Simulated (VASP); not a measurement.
# Te2Mo in VASP: further runs

Te2Mo is run at these levels: PBE; tasks: single point.

Everything below comes from runs of VASP 6.6.1. Logs are shortened: lines on timing, memory, paths and dates and some standing lists are left out, and cuts for length are marked.

### 1 The cell of the first run

The cell holds a slab with vacuum, 3 atoms: a = 3.575 Å, b = 3.575 Å, c = 18.711 Å, α = 90.00°, β = 90.00°, γ = 120.00°.

### 2 Single point, PBE (69.02 Å³/atom)

Contents of INCAR:

```
SYSTEM = Te2Mo
PREC     = Accurate       ! precision mode
ENCUT    = 520            ! plane-wave cutoff, eV
EDIFF    = 1E-6           ! SCF threshold, eV
ISMEAR   = 0              ! smearing method
SIGMA    = 0.05           ! smearing width, eV
LREAL    = .False.        ! projectors in reciprocal space
LASPH    = .True.         ! aspherical terms in the spheres
NELM     = 100            ! most SCF steps
ALGO     = Normal         ! electronic algorithm
ISIF     = 2              ! what is computed and relaxed
LWAVE    = .False.        ! write WAVECAR
LCHARG   = .False.        ! write CHGCAR
GGA      = PE             ! functional
NBANDS   = 20             ! bands
```

Contents of KPOINTS:

```
regular mesh
0
Gamma
  12 12 2
  0 0 0
```

Contents of POSCAR:

```
Te2Mo
1.0
    3.5748048849      0.0000000000      0.0000000000
   -1.7874024425      3.0958718439      0.0000000000
    0.0000000000      0.0000000000     18.7105287674
Te Mo
2 1
Direct
    0.3333333333      0.6666666667      0.8967969900
    0.3333333333      0.6666666667      0.1032030100
    0.0000000000      0.0000000000      0.0000000000
```

Potentials or basis: VASP PAW PBE potentials, release 64 (Te, Mo_sv).

Run with:

```sh
> cat potpaw_PBE.64/Te/POTCAR potpaw_PBE.64/Mo_sv/POTCAR > POTCAR
> mpirun -np 1 vasp_std > vasp.out
```

OUTCAR:

```text
SYSTEM = Te2Mo
   PREC = Accurate
   ENCUT = 520
   EDIFF = 1E-6
   ISMEAR = 0
   LREAL = .False.
   LASPH = .True.
   NELM = 100
   ISIF = 2
   GGA = PE

 ion  position               nearest neighbor table
   1  0.333  0.667  0.897-   3 2.83   3 2.83   3 2.83
   2  0.333  0.667  0.103-   3 2.83   3 2.83   3 2.83
   3  0.000  0.000  0.000-   1 2.83   2 2.83   1 2.83   2 2.83   1 2.83   2 2.83

  LATTYP: Found a hexagonal cell.
 ALAT       =     3.5748048849
 C/A-ratio  =     5.2340000000

  Lattice vectors:

 A1 = (   3.5748048849,   0.0000000000,   0.0000000000)
 A2 = (  -1.7874024425,   3.0958718439,   0.0000000000)
 A3 = (   0.0000000000,   0.0000000000,  18.7105287674)

Analysis of symmetry for initial positions (statically):
=====================================================================
 Subroutine PRICEL returns:
 Original cell was already a primitive cell.

 Routine SETGRP: Setting up the symmetry group for a
 hexagonal supercell.

 Subroutine GETGRP returns: Found 12 space group operations
 (whereof 12 operations were pure point group operations)
 out of a pool of 24 trial point group operations.

The static configuration has the point symmetry D_3h.

Analysis of symmetry for dynamics (positions and initial velocities):
=====================================================================
 Subroutine PRICEL returns:
 Original cell was already a primitive cell.

 Routine SETGRP: Setting up the symmetry group for a
 hexagonal supercell.

 Subroutine GETGRP returns: Found 12 space group operations
 (whereof 12 operations were pure point group operations)
 out of a pool of 24 trial point group operations.

The dynamic configuration has the point symmetry D_3h.

 Subroutine INISYM returns: Found 12 space group operations
 (whereof 12 operations are pure point group operations),
 and found     1 'primitive' translations

----------------------------------------------------------------------------------------

                                     Primitive cell

  volume of cell :     207.0720

  direct lattice vectors                    reciprocal lattice vectors
     3.574804885  0.000000000  0.000000000     0.279735547  0.161505393  0.000000000
    -1.787402442  3.095871844  0.000000000     0.000000000  0.323010787  0.000000000
     0.000000000  0.000000000 18.710528767     0.000000000  0.000000000  0.053445844

  length of vectors
     3.574804885  3.574804885 18.710528767     0.323010787  0.323010787  0.053445844

  position of ions in fractional coordinates (direct lattice)
     0.333333333  0.666666667  0.896796990
[... 81 lines left out ...]
   LREAL  =      F    real-space projection
   EDIFFG = 0.1E-04   stopping-criterion for IOM
   NSW    =      0    number of steps for IOM
   IBRION =     -1    ionic relax: 0-MD 1-quasi-New 2-CG
   NFREE  =      0    steps in history (QN), initial steepest desc. (CG)
   ISIF   =      2    stress and relaxation
   ISYM   =      2    0-nonsym 1-usesym 2-fastsym
   POTIM  = 0.5000    time-step for ionic-motion
   TEBEG  =    0.0;   TEEND  =   0.0 temperature during run
   PSTRESS=    0.0 pullay stress
   NELECT =      26.0000    total number of electrons
   NUPDOWN=      -1.0000    fix difference up-down
   EMIN   =  10.00;   EMAX   =-10.00  energy-range for DOS
   EFERMI =   0.00;   METHOD = LEGACY
   ISMEAR =     0;   SIGMA  =   0.05  broadening in eV -4-tet -1-fermi 0-gaus
   EFERMI_NEDOS =   21; number of points for ismear=-14 and -15
   IALGO  =     38    algorithm
   IMIX   =      4    mixing-type and parameters
     AMIX     =   0.40;   BMIX     =  1.00
     AMIX_MAG =   1.60;   BMIX_MAG =  1.00
  volume/ion in A,a.u.               =      69.02       465.80
  Fermi-wavevector in a.u.,A,eV,Ry     =   0.819770  1.549141  9.143432  0.672023
  Thomas-Fermi vector in A             =   1.930634
   LORBIT       =      0    0 simple, 1 ext, 2 COOP (PROOUT), +10 PAW based schemes
   GGA     = PE    functional components
   LHFCALC =     F    Hartree Fock is set to
   AEXX    =    0.0000 exact exchange contribution
   IVDW    =     0    specifies the selected vdW correction
   LEPSILON=     F    determine dielectric tensor
   LRPA    =     F    only Hartree local field effects (RPA)
 non-spin polarized calculation
 Gauss-broadening in eV      SIGMA  =   0.05
  energy-cutoff  :      520.00
  volume of cell :      207.07
 maximum number of plane-waves:      5650
 NGX is ok and might be reduce to    28

 number of electron      26.0000002 magnetization

 Free energy of the ion-electron system (eV)
  ---------------------------------------------------
  ext. energy  EPLUGINS =         0.00000000
  ---------------------------------------------------
  free energy    TOTEN  =       -17.82485157 eV

  energy without entropy =      -17.82485157  energy(sigma->0) =      -17.82485157

 E-fermi :   0.3459     XC(G=0):  -4.5223

 val. band max:       -0.0704472311   @ k =   0.3333   0.3333   0.0000
 cond. band min:       0.9149010948   @ k =   0.1667   0.1667   0.0000
 fundamental gap:      0.9853483259
 Fermi energy:         0.3458991579

 k-point     1 :       0.0000    0.0000    0.0000
  band No.  band energies     occupation
      1     -60.9335      2.00000
      2     -35.0577      2.00000
      3     -34.9285      2.00000
      4     -34.9285      2.00000
      5     -12.3781      2.00000
      6     -11.7133      2.00000
[... 541 lines left out ...]
     19       5.3611      0.00000
     20       5.7138      0.00000

 [... further k-points ...]

------------------------ aborting loop because EDIFF is reached ----------------------------------------

  FORCE on cell =-STRESS in cart. coord.  units (eV):
  Direction    XX          YY          ZZ          XY          YZ          ZX
  --------------------------------------------------------------------------------------
  -------------------------------------------------------------------------------------
  Total       -2.2524881     -2.2524881     -5.5561703      0.0000000      0.0000000      0.0000000
  in kB      -17.4281669    -17.4281669    -42.9897332      0.0000000      0.0000000      0.0000000
  external PRESSURE =     -25.9486890 kB  Pullay stress =       0.0000000 kB

 VOLUME and BASIS-vectors are now :
 -----------------------------------------------------------------------------
  energy-cutoff  :      520.00
  volume of cell :      207.07
      direct lattice vectors                 reciprocal lattice vectors
     3.574804885  0.000000000  0.000000000     0.279735547  0.161505393  0.000000000
    -1.787402442  3.095871844  0.000000000     0.000000000  0.323010787  0.000000000
     0.000000000  0.000000000 18.710528767     0.000000000  0.000000000  0.053445844

 POSITION                                       TOTAL-FORCE (eV/Angst)
 -----------------------------------------------------------------------------------
     -0.00000      2.06391     16.77955         0.000000      0.000000      1.435337
     -0.00000      2.06391      1.93098        -0.000000      0.000000     -1.435337
      0.00000      0.00000      0.00000        -0.000000      0.000000      0.000000
 -----------------------------------------------------------------------------------
    total drift:                                0.000000     -0.000000     -0.000000

  FREE ENERGIE OF THE ION-ELECTRON SYSTEM (eV)
  ---------------------------------------------------
  free  energy   TOTEN  =       -17.8248515675 eV

  energy  without entropy=      -17.8248515675  energy(sigma->0) =      -17.82485157
```

OSZICAR:

```text
N       E                     dE             d eps       ncg     rms          rms(c)
DAV:   1     0.131420614154E+03    0.13142E+03   -0.11364E+04  1992   0.103E+03
DAV:   2    -0.926066877785E+01   -0.14068E+03   -0.13685E+03  2064   0.217E+02
DAV:   3    -0.184132903057E+02   -0.91526E+01   -0.90389E+01  2060   0.454E+01
[... 14 lines left out ...]
DAV:  18    -0.178248195579E+02   -0.30660E-04   -0.31665E-06  1676   0.460E-03    0.311E-03
DAV:  19    -0.178248370260E+02   -0.17468E-04   -0.66327E-07  1348   0.218E-03    0.100E-03
DAV:  20    -0.178248495249E+02   -0.12499E-04   -0.83850E-07  1468   0.199E-03    0.727E-04
DAV:  21    -0.178248512880E+02   -0.17631E-05   -0.96789E-08  1248   0.917E-04    0.177E-04
DAV:  22    -0.178248515675E+02   -0.27946E-06   -0.85169E-09  1072   0.240E-04
   1 F= -.17824852E+02 E0= -.17824852E+02  d E =-.302013E-33
```

It took 8.4 min on 1 thread of Oxide Virtual Turin-like, shared host; peak memory 0.37 GiB.

What came out:

| Quantity | Value |
| --- | --- |
| Free energy | -17.8249 eV |
| Largest force | 1.435 eV/Å |
| Band gap on the k mesh | 0.99 eV (least direct gap 1.13 eV) |

Forces on the atoms (eV/Å):
```
Te   0.000  0.000  1.435
Te   0.000  0.000 -1.435
Mo   0.000  0.000  0.000
```

Levels at points of the mesh, in eV from the valence-band top:
```csv
k point,band 11,band 12,band 13,band 14,band 15,band 16
"(0.00, 0.00, 0.00)",-0.68,-0.66,-0.66,2.80,2.80,2.94
"(0.50, 0.00, 0.00)",-1.85,-0.75,-0.20,1.36,1.56,2.82
"(0.00, 0.00, 0.50)",-0.68,-0.66,-0.66,2.80,2.80,2.94
"(0.50, 0.00, 0.50)",-1.85,-0.75,-0.20,1.36,1.56,2.82
```

Caveat: there is no dipole correction, which matters where the two faces differ; spin-orbit coupling is left out, which moves the levels of the heavy elements.

### 3 Single point, PBE (74.14 Å³/atom)

This run uses another cell than the first one.

Contents of INCAR:

```
SYSTEM = Te2Mo
  PREC = Accurate
  ENCUT = 520
  EDIFF = 1E-7
  ISMEAR = 0
  SIGMA = 0.05
  LREAL = .FALSE.
  LASPH = .TRUE.
  NELM = 100
  ALGO = Normal
  ISIF = 2
  LWAVE = .FALSE.
  LCHARG = .FALSE.
  GGA = PE
  NBANDS = 20
```

Contents of KPOINTS:

```
regular mesh
0
G
  12 12 2
  0 0 0
```

Contents of POSCAR:

```
Te2Mo
1.0
    3.7352899591      0.0000000000      0.0000000000
   -1.8676449796      3.2348559950      0.0000000000
    0.0000000000      0.0000000000     18.4067447651
Te Mo
2 1
Direct
    0.3333333333      0.6666666667      0.8967969900
    0.3333333333      0.6666666667      0.1032030100
    0.0000000000      0.0000000000      0.0000000000
```

Potentials or basis: VASP PAW PBE potentials, release 64 (Te, Mo_sv).

Run with:

```sh
> cat potpaw_PBE.64/Te/POTCAR potpaw_PBE.64/Mo_sv/POTCAR > POTCAR
> mpirun -np 1 vasp_std > vasp.out
```

OUTCAR:

```text
SYSTEM = Te2Mo
   PREC = Accurate
   ENCUT = 520
   EDIFF = 1E-7
   ISMEAR = 0
   LREAL = .FALSE.
   LASPH = .TRUE.
   NELM = 100
   ISIF = 2
   GGA = PE

 ion  position               nearest neighbor table
   1  0.333  0.667  0.897-   3 2.87   3 2.87   3 2.87
   2  0.333  0.667  0.103-   3 2.87   3 2.87   3 2.87
   3  0.000  0.000  0.000-   1 2.87   2 2.87   1 2.87   2 2.87   1 2.87   2 2.87

  LATTYP: Found a hexagonal cell.
 ALAT       =     3.7352899591
 C/A-ratio  =     4.9277954233

  Lattice vectors:

 A1 = (   3.7352899591,   0.0000000000,   0.0000000000)
 A2 = (  -1.8676449796,   3.2348559950,   0.0000000000)
 A3 = (   0.0000000000,   0.0000000000,  18.4067447651)

Analysis of symmetry for initial positions (statically):
=====================================================================
 Subroutine PRICEL returns:
 Original cell was already a primitive cell.

 Routine SETGRP: Setting up the symmetry group for a
 hexagonal supercell.

 Subroutine GETGRP returns: Found 12 space group operations
 (whereof 12 operations were pure point group operations)
 out of a pool of 24 trial point group operations.

The static configuration has the point symmetry D_3h.

Analysis of symmetry for dynamics (positions and initial velocities):
=====================================================================
 Subroutine PRICEL returns:
 Original cell was already a primitive cell.

 Routine SETGRP: Setting up the symmetry group for a
 hexagonal supercell.

 Subroutine GETGRP returns: Found 12 space group operations
 (whereof 12 operations were pure point group operations)
 out of a pool of 24 trial point group operations.

The dynamic configuration has the point symmetry D_3h.

 Subroutine INISYM returns: Found 12 space group operations
 (whereof 12 operations are pure point group operations),
 and found     1 'primitive' translations

----------------------------------------------------------------------------------------

[... 113 lines left out ...]
     AMIX     =   0.40;   BMIX     =  1.00
     AMIX_MAG =   1.60;   BMIX_MAG =  1.00
  volume/ion in A,a.u.               =      74.14       500.30
  Fermi-wavevector in a.u.,A,eV,Ry     =   0.800474  1.512676  8.718049  0.640759
  Thomas-Fermi vector in A             =   1.907776
   LORBIT       =      0    0 simple, 1 ext, 2 COOP (PROOUT), +10 PAW based schemes
   GGA     = PE    functional components
   LHFCALC =     F    Hartree Fock is set to
   AEXX    =    0.0000 exact exchange contribution
   IVDW    =     0    specifies the selected vdW correction
   LEPSILON=     F    determine dielectric tensor
   LRPA    =     F    only Hartree local field effects (RPA)
 non-spin polarized calculation
 Gauss-broadening in eV      SIGMA  =   0.05
  energy-cutoff  :      520.00
  volume of cell :      222.41
 maximum number of plane-waves:      6016
 NGX is ok and might be reduce to    28

 number of electron      25.9999997 magnetization

 Free energy of the ion-electron system (eV)
  ---------------------------------------------------
  ext. energy  EPLUGINS =         0.00000000
  ---------------------------------------------------
  free energy    TOTEN  =       -17.59679175 eV

  energy without entropy =      -17.59679175  energy(sigma->0) =      -17.59679175

 E-fermi :  -0.2376     XC(G=0):  -4.3970

 val. band max:       -0.5050350052   @ k =   0.3333   0.3333   0.0000
 cond. band min:       0.3522626140   @ k =   0.3333   0.3333   0.0000
 fundamental gap:      0.8572976192
 Fermi energy:        -0.2376177758

 k-point     1 :       0.0000    0.0000    0.0000
  band No.  band energies     occupation
      1     -61.4517      2.00000
      2     -35.5060      2.00000
      3     -35.4713      2.00000
      4     -35.4713      2.00000
      5     -12.3380      2.00000
      6     -11.6586      2.00000
[... 541 lines left out ...]
     19       4.9166      0.00000
     20       5.3143      0.00000

 [... further k-points ...]

------------------------ aborting loop because EDIFF is reached ----------------------------------------

  FORCE on cell =-STRESS in cart. coord.  units (eV):
  Direction    XX          YY          ZZ          XY          YZ          ZX
  --------------------------------------------------------------------------------------
  -------------------------------------------------------------------------------------
  Total       -5.0522488     -5.0522488     -6.1436115      0.0000000      0.0000000      0.0000000
  in kB      -36.3947758    -36.3947758    -44.2566015      0.0000000      0.0000000      0.0000000
  external PRESSURE =     -39.0153843 kB  Pullay stress =       0.0000000 kB

 VOLUME and BASIS-vectors are now :
 -----------------------------------------------------------------------------
  energy-cutoff  :      520.00
  volume of cell :      222.41
      direct lattice vectors                 reciprocal lattice vectors
     3.735289959  0.000000000  0.000000000     0.267716833  0.154566386  0.000000000
    -1.867644980  3.234855995  0.000000000     0.000000000  0.309132772  0.000000000
     0.000000000  0.000000000 18.406744765     0.000000000  0.000000000  0.054327911

 POSITION                                       TOTAL-FORCE (eV/Angst)
 -----------------------------------------------------------------------------------
     -0.00000      2.15657     16.50711        -0.000000      0.000000      1.615002
     -0.00000      2.15657      1.89963         0.000000     -0.000000     -1.615002
      0.00000      0.00000      0.00000        -0.000000      0.000000      0.000000
 -----------------------------------------------------------------------------------
    total drift:                                0.000000     -0.000000     -0.000000

  FREE ENERGIE OF THE ION-ELECTRON SYSTEM (eV)
  ---------------------------------------------------
  free  energy   TOTEN  =       -17.5967917508 eV

  energy  without entropy=      -17.5967917508  energy(sigma->0) =      -17.59679175
```

Wall time 8.5 min (1 thread of Oxide Virtual Turin-like, shared host); peak memory 0.37 GiB.

Results:

- Free energy: -17.5968 eV
- Largest force: 1.615 eV/Å
- Band gap on the k mesh: 0.86 eV

Forces on the atoms (eV/Å):
```
Te   0.000  0.000  1.615
Te   0.000  0.000 -1.615
Mo   0.000  0.000  0.000
```

Caveat: there is no dipole correction, which matters where the two faces differ; spin-orbit coupling is left out, which moves the levels of the heavy elements.

### 4 Single point, PBE (74.14 Å³/atom)

This run uses another cell than the first one.

Contents of INCAR:

```
SYSTEM = Te2Mo
ALGO = Normal
EDIFF = 1E-6
ENCUT = 520
GGA = PE
ISIF = 2
ISMEAR = 0
LASPH = .True.
LCHARG = .False.
LREAL = .False.
LWAVE = .False.
NBANDS = 20
NELM = 60
PREC = Accurate
SIGMA = 0.05
```

Contents of KPOINTS:

```
k-points
0
Gamma
  12 12 2
  0 0 0
```

Contents of POSCAR:

```
Te2Mo
1.0
    3.8884901257      0.0000000000      0.0000000000
   -1.9442450629      3.3675312312      0.0000000000
    0.0000000000      0.0000000000     16.9849248690
Te Mo
2 1
Direct
    0.3333333333      0.6666666667      0.8967969900
    0.3333333333      0.6666666667      0.1032030100
    0.0000000000      0.0000000000      0.0000000000
```

Run with:

```sh
> cat potpaw_PBE.64/Te/POTCAR potpaw_PBE.64/Mo_sv/POTCAR > POTCAR
> mpirun -np 1 vasp_std > vasp.out
```

Wall time 6.3 min (1 thread of Oxide Virtual Turin-like, shared host); peak memory 0.38 GiB.

Results (log left out):

| Item | Value |
| --- | --- |
| Free energy | -17.4761 eV |
| Largest force | 0.584 eV/Å |
| Band gap on the k mesh | 0.35 eV (least direct gap 0.61 eV) |

Forces on the atoms (eV/Å):
```
Te   0.000  0.000  0.584
Te   0.000  0.000 -0.584
Mo   0.000  0.000  0.000
```

Levels at points of the mesh, in eV from the valence-band top:
```csv
k point,band 9,band 10,band 11,band 12,band 13,band 14,band 15,band 16,band 17,band 18
"(0.00, 0.00, 0.00)",-2.00,-1.23,-1.23,-0.95,0.00,2.13,2.13,2.37,2.37,3.95
"(0.50, 0.00, 0.00)",-3.09,-2.30,-1.14,-1.03,-0.56,0.74,0.95,2.68,2.96,3.80
"(0.00, 0.00, 0.50)",-2.00,-1.23,-1.23,-0.95,0.00,2.13,2.13,2.37,2.37,4.01
"(0.50, 0.00, 0.50)",-3.09,-2.30,-1.14,-1.03,-0.56,0.74,0.95,2.68,2.96,3.80
```

Caveat: there is no dipole correction, which matters where the two faces differ; spin-orbit coupling is left out, which moves the levels of the heavy elements.

(Continued in part 2 of 2.)
